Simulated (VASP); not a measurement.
# Ni (P6_3/mmc) in VASP: single point with r2SCAN

Aim: the single point of Ni with r2SCAN.

Program: VASP 6.6.1. These are calculated values, not measurements. Logs are shortened: lines on timing, memory, paths and dates and some standing lists are left out, and cuts for length are marked.

### 1 The cell of the first run

It takes space group P6_3/mmc (No. 194, hexagonal). The conventional cell has a = 2.426 Å, b = 2.426 Å, c = 7.925 Å, α = 90.00°, β = 90.00°, γ = 120.00°. Ni (site symmetry -3m) has 12 Ni at 2.43 Å within 3.2 Å. Ni (site symmetry -6m2) has 12 Ni at 2.43 Å within 3.2 Å.

This isn't the form of Ni at room conditions, which is fcc.

### 2 Single point, r2SCAN, collinear spin, ferromagnetic start

POSCAR

```
Ni
1.0
    2.4256962701      0.0000000000      0.0000000000
   -1.2128481351      2.1007145918      0.0000000000
    0.0000000000      0.0000000000      7.9253133165
Ni
4
Direct
    0.0000000000      0.0000000000      0.0000000000
    0.3333333333      0.6666666667      0.2500000000
    0.0000000000      0.0000000000      0.5000000000
    0.6666666667      0.3333333333      0.7500000000
```

INCAR.step1

```
  PREC = Accurate
  ENCUT = 520
  ISMEAR = 0
  SIGMA = 0.1
  LREAL = False
  LASPH = True
  NELM = 150
  ISPIN = 2
  MAGMOM = 2 2 2 2
  LMAXMIX = 4
  NBANDS = 32
  GGA = PE
  ALGO = Normal
  EDIFF = 1E-4
  LWAVE = True
  LCHARG = False
```

INCAR.step2

```
  PREC = Accurate
  ENCUT = 520
  EDIFF = 1E-7
  ISMEAR = 0
  SIGMA = 0.1
  LREAL = False
  LASPH = True
  NELM = 150
  ALGO = Normal
  ISIF = 2
  LWAVE = False
  LCHARG = False
  ISPIN = 2
  MAGMOM = 2 2 2 2
  LORBIT = 11
  LMAXMIX = 4
  METAGGA = R2SCAN
  LMIXTAU = True
  NBANDS = 32
  ISTART = 1
```

KPOINTS

```
regular mesh
0
Gamma
  12 12 2
```

Potentials or basis: VASP PAW PBE potentials, release 64 (Ni).

The run is started by

```
$ cat potpaw_PBE.64/Ni/POTCAR > POTCAR
$ cp INCAR.step1 INCAR
$ mpirun -np 1 vasp_std > vasp.out
$ cp INCAR.step2 INCAR
$ mpirun -np 1 vasp_std > vasp.out
```

OUTCAR:

```text
PREC = Accurate
   ENCUT = 520
   EDIFF = 1E-7
   ISMEAR = 0
   LREAL = False
   LASPH = True
   NELM = 150
   ISIF = 2
   ISPIN = 2
   LORBIT = 11
   METAGGA = R2SCAN
   ISTART = 1

 ion  position               nearest neighbor table
   1  0.000  0.000  0.000-   2 2.43   4 2.43   4 2.43   2 2.43   4 2.43   2 2.43
   2  0.333  0.667  0.250-   1 2.43   3 2.43   1 2.43   3 2.43   1 2.43   3 2.43
   3  0.000  0.000  0.500-   2 2.43   4 2.43   4 2.43   2 2.43   4 2.43   2 2.43
   4  0.667  0.333  0.750-   1 2.43   3 2.43   1 2.43   3 2.43   1 2.43   3 2.43

  LATTYP: Found a hexagonal cell.
 ALAT       =     2.4256962701
 C/A-ratio  =     3.2672323465

  Lattice vectors:

 A1 = (   2.4256962701,   0.0000000000,   0.0000000000)
 A2 = (  -1.2128481351,   2.1007145918,   0.0000000000)
 A3 = (   0.0000000000,   0.0000000000,   7.9253133165)

Analysis of symmetry for initial positions (statically):
=====================================================================
 Subroutine PRICEL returns:
 Original cell was already a primitive cell.

 Routine SETGRP: Setting up the symmetry group for a
 hexagonal supercell.

 Subroutine GETGRP returns: Found 24 space group operations
 (whereof 12 operations were pure point group operations)
 out of a pool of 24 trial point group operations.

The static configuration has the point symmetry D_3d.
 The point group associated with its full space group is D_6h.

Analysis of symmetry for dynamics (positions and initial velocities):
=====================================================================
 Subroutine PRICEL returns:
 Original cell was already a primitive cell.

 Routine SETGRP: Setting up the symmetry group for a
 hexagonal supercell.

 Subroutine GETGRP returns: Found 24 space group operations
 (whereof 12 operations were pure point group operations)
 out of a pool of 24 trial point group operations.

The dynamic configuration has the point symmetry D_3d.
 The point group associated with its full space group is D_6h.

Analysis of structural, dynamic, and magnetic symmetry:
=====================================================================
 Subroutine PRICEL returns:
 Original cell was already a primitive cell.

 Routine SETGRP: Setting up the symmetry group for a
 hexagonal supercell.

 Subroutine GETGRP returns: Found 24 space group operations
 (whereof 12 operations were pure point group operations)
 out of a pool of 24 trial point group operations.

The overall configuration has the point symmetry D_3d.
 The point group associated with its full space group is D_6h.

 Subroutine INISYM returns: Found 24 space group operations
 (whereof 12 operations are pure point group operations),
 and found     1 'primitive' translations

----------------------------------------------------------------------------------------

                                     Primitive cell

  volume of cell :      40.3850

  direct lattice vectors                    reciprocal lattice vectors
     2.425696270  0.000000000  0.000000000     0.412252767  0.238014246  0.000000000
    -1.212848135  2.100714592  0.000000000     0.000000000  0.476028492  0.000000000
     0.000000000  0.000000000  7.925313316     0.000000000  0.000000000  0.126177977

  length of vectors
     2.425696270  2.425696270  7.925313316     0.476028492  0.476028492  0.126177977

  position of ions in fractional coordinates (direct lattice)
     0.000000000  0.000000000  0.000000000
     0.333333333  0.666666667  0.250000000
     0.000000000  0.000000000  0.500000000
     0.666666667  0.333333333  0.750000000

  ion indices of the primitive-cell ions
   primitive index   ion index
                 1           1
                 2           2
                 3           3
                 4           4

----------------------------------------------------------------------------------------

 KPOINTS: regular mesh

Automatic generation of k-mesh.
 Grid dimensions read from file:
 generate k-points for:   12   12    2

 Generating k-lattice:

  Cartesian coordinates                     Fractional coordinates (reciprocal lattice)
     0.034354397  0.019834521  0.000000000     0.083333333  0.000000000  0.000000000
     0.000000000  0.039669041  0.000000000     0.000000000  0.083333333  0.000000000
     0.000000000  0.000000000  0.063088988     0.000000000  0.000000000  0.500000000

  Length of vectors
     0.039669041  0.039669041  0.063088988

  Shift w.r.t. Gamma in fractional coordinates (k-lattice)
     0.000000000  0.000000000  0.000000000

 Subroutine IBZKPT returns following result:
 ===========================================

 Found     38 irreducible k-points:

 Following reciprocal coordinates:
            Coordinates               Weight
  0.000000  0.000000  0.000000      1.000000
  0.083333  0.000000  0.000000      6.000000
  0.166667  0.000000  0.000000      6.000000
  0.250000  0.000000  0.000000      6.000000
  0.333333  0.000000  0.000000      6.000000
  0.416667  0.000000  0.000000      6.000000
[... 16 lines left out ...]
  0.250000  0.000000  0.500000      6.000000
  0.333333  0.000000  0.500000      6.000000
 [... further k-points ...]
   k-points           NKPTS =     38   k-points in BZ     NKDIM =     38   number of bands    NBANDS=     32
   number of dos      NEDOS =    301   number of ions     NIONS =      4
   total plane-waves  NPLWV =  19440
   dimension x,y,z NGX =    18 NGY =   18 NGZ =   60
   dimension x,y,z NGXF=    36 NGYF=   36 NGZF=  120
   ions per type =               4
   NGX,Y,Z   is equivalent  to a cutoff of  12.34, 12.34, 12.59 a.u.
   NGXF,Y,Z  is equivalent  to a cutoff of  24.67, 24.67, 25.17 a.u.
 SYSTEM =  unknown system
   PREC   = accura    normal or accurate (medium, high low for compatibility)
   ISTART =      1    job   : 0-new  1-cont  2-samecut
   ICHARG =      0    charge: 1-file 2-atom 10-const
   ISPIN  =      2    spin polarized calculation?
   LNONCOLLINEAR =      F non collinear calculations
   LSORBIT =      F    spin-orbit coupling
   LASPH  =      T    aspherical Exc in radial PAW
   ENCUT  =  520.0 eV  38.22 Ry    6.18 a.u.   4.51  4.51 14.74*2*pi/ulx,y,z
   NELM   =    150;   NELMIN=  2; NELMDL=  0     # of ELM steps
   EDIFF  = 0.1E-06   stopping-criterion for ELM
   LREAL  =      F    real-space projection
   EDIFFG = 0.1E-05   stopping-criterion for IOM
   NSW    =      0    number of steps for IOM
   IBRION =     -1    ionic relax: 0-MD 1-quasi-New 2-CG
   NFREE  =      0    steps in history (QN), initial steepest desc. (CG)
   ISIF   =      2    stress and relaxation
   ISYM   =      2    0-nonsym 1-usesym 2-fastsym
   POTIM  = 0.5000    time-step for ionic-motion
   TEBEG  =    0.0;   TEEND  =   0.0 temperature during run
   PSTRESS=    0.0 pullay stress
   NELECT =      40.0000    total number of electrons
   NUPDOWN=      -1.0000    fix difference up-down
   EMIN   =  10.00;   EMAX   =-10.00  energy-range for DOS
   EFERMI =   0.00;   METHOD = LEGACY
   ISMEAR =     0;   SIGMA  =   0.10  broadening in eV -4-tet -1-fermi 0-gaus
   EFERMI_NEDOS =   21; number of points for ismear=-14 and -15
   IALGO  =     38    algorithm
   IMIX   =      4    mixing-type and parameters
     AMIX     =   0.40;   BMIX     =  1.00
     AMIX_MAG =   1.60;   BMIX_MAG =  1.00
  volume/ion in A,a.u.               =      10.10        68.13
  Fermi-wavevector in a.u.,A,eV,Ry     =   1.631880  3.083806 36.232750  2.663032
  Thomas-Fermi vector in A             =   2.723943
   LORBIT       =     11    0 simple, 1 ext, 2 COOP (PROOUT), +10 PAW based schemes
   METAGGA = R2SCAN    functional components
   LHFCALC =     F    Hartree Fock is set to
   AEXX    =    0.0000 exact exchange contribution
   IVDW    =     0    specifies the selected vdW correction
   LEPSILON=     F    determine dielectric tensor
   LRPA    =     F    only Hartree local field effects (RPA)
 spin polarized calculation
 Gauss-broadening in eV      SIGMA  =   0.10
  energy-cutoff  :      520.00
  volume of cell :       40.38
 maximum number of plane-waves:      1113
   NGX =  9   NGY =  9   NGZ = 29

 number of electron      39.9999945 magnetization       2.8856044

 Free energy of the ion-electron system (eV)
  ---------------------------------------------------
  ext. energy  EPLUGINS =         0.00000000
  ---------------------------------------------------
  free energy    TOTEN  =       -47.68429736 eV

  energy without entropy =      -47.66262076  energy(sigma->0) =      -47.67345906

 E-fermi :  10.4176     XC(G=0): -14.9026

 val. band max:       10.4119221356   @ k =   0.3333   0.3333   0.0000
 cond. band min:      10.4254593677   @ k =   0.0833   0.0833   0.5000
 fundamental gap:      0.0135372322
 Fermi energy:        10.4175614554

 spin component 1

 k-point     1 :       0.0000    0.0000    0.0000
  band No.  band energies     occupation
      1       0.4553      1.00000
      2       2.8605      1.00000
      3       2.8743      1.00000
      4       4.7281      1.00000
      5       6.9335      1.00000
      6       7.0638      1.00000
[... 829 lines left out ...]
     31      29.0425      0.00000
     32      29.0425      0.00000

 [... further k-points ...]

 spin component 2

 k-point     1 :       0.0000    0.0000    0.0000
  band No.  band energies     occupation
      1       0.2136      1.00000
      2       2.6705      1.00000
      3       2.7231      1.00000
      4       5.3271      1.00000
      5       7.9131      1.00000
      6       8.0862      1.00000
[... 829 lines left out ...]
     31      29.1886      0.00000
     32      29.1886      0.00000

 [... further k-points ...]

------------------------ aborting loop because EDIFF is reached ----------------------------------------

  FORCE on cell =-STRESS in cart. coord.  units (eV):
  Direction    XX          YY          ZZ          XY          YZ          ZX
  --------------------------------------------------------------------------------------
  -------------------------------------------------------------------------------------
  Total        2.6135490      2.6135490      2.8796524     -0.0000000      0.0000000      0.0000000
  in kB      103.6862872    103.6862872    114.2432978     -0.0000000      0.0000000      0.0000000
  external PRESSURE =     107.2052908 kB  Pullay stress =       0.0000000 kB

 VOLUME and BASIS-vectors are now :
 -----------------------------------------------------------------------------
  energy-cutoff  :      520.00
  volume of cell :       40.38
      direct lattice vectors                 reciprocal lattice vectors
     2.425696270  0.000000000  0.000000000     0.412252767  0.238014246  0.000000000
    -1.212848135  2.100714592  0.000000000     0.000000000  0.476028492  0.000000000
     0.000000000  0.000000000  7.925313316     0.000000000  0.000000000  0.126177977

 POSITION                                       TOTAL-FORCE (eV/Angst)
 -----------------------------------------------------------------------------------
      0.00000      0.00000      0.00000        -0.000000      0.000000      0.000000
     -0.00000      1.40048      1.98133         0.000000     -0.000000     -0.000000
      0.00000      0.00000      3.96266        -0.000000      0.000000      0.000000
      1.21285      0.70024      5.94398        -0.000000      0.000000     -0.000000
 -----------------------------------------------------------------------------------
    total drift:                                0.000000     -0.000000      0.000000

  FREE ENERGIE OF THE ION-ELECTRON SYSTEM (eV)
  ---------------------------------------------------
  free  energy   TOTEN  =       -47.6842973614 eV

  energy  without entropy=      -47.6626207572  energy(sigma->0) =      -47.67345906

 total charge

# of ion       s       p       d       tot
------------------------------------------
    1        0.548   0.588   8.351   9.486
    2        0.548   0.589   8.357   9.494
    3        0.548   0.588   8.351   9.486
    4        0.548   0.589   8.357   9.494
--------------------------------------------------
tot          2.191   2.354  33.416  37.962

 magnetization (x)

# of ion       s       p       d       tot
------------------------------------------
    1       -0.007  -0.043   0.798   0.748
    2       -0.010  -0.043   0.774   0.721
    3       -0.007  -0.043   0.798   0.748
    4       -0.010  -0.043   0.774   0.721
--------------------------------------------------
tot         -0.033  -0.173   3.144   2.938
```

Wall time 7.1 min (1 thread of Intel Xeon Platinum 8375C at 2.90GHz (Ice Lake), shared host); peak memory 0.21 GiB.

What came out:

- Free energy: -47.6843 eV
- Pressure: 10.7 GPa
- Net moment: 2.89 μB per cell
- Site moments: Ni +0.75, +0.72 (each value once) μB
- Valence electrons inside the program's atomic spheres: Ni 9.49

Caveat: the k points lie up to 0.40 Å⁻¹ apart; the PAW data sets were made with another functional, which shifts forces and pressure a little.
